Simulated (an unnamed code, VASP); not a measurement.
# Two plane-wave programs on Hg

```
Hg
1.0
    -5.14646    5.15108    2.76685
     5.15108   -5.14646    2.76685
     5.14890    5.14890   -2.75840
Hg
2
Direct
  0.00016 0.99984 0.00000
  0.74984 0.25016 0.50000
```

Alike in both runs: task single point; functional BLYP; k mesh 8 × 8 × 5; occupations fermi-dirac, width 0.1 eV; no spin polarisation.

|  | VASP | unnamed code |
| --- | --- | --- |
| version | VASP 6.6.1 | unnamed code |
| potentials or method | VASP PAW PBE potentials, release 64 (Hg) | plane waves (420 eV) with PAW, scalar-relativistic |
| plane-wave cutoff (eV) | 520 | 420 |
| valence electrons in the cell | 24 | 40 |

```csv
,VASP,unnamed code,unnamed code less VASP
pressure (GPa),0.0,0.0,+0.02
```

VASP's potentials were made for PBE, not for BLYP. VASP's potentials hold 24 valence electrons a cell and the unnamed code's 40, so a difference there can come from the potentials and not from the codes.

Neither program's run includes spin-orbit coupling.
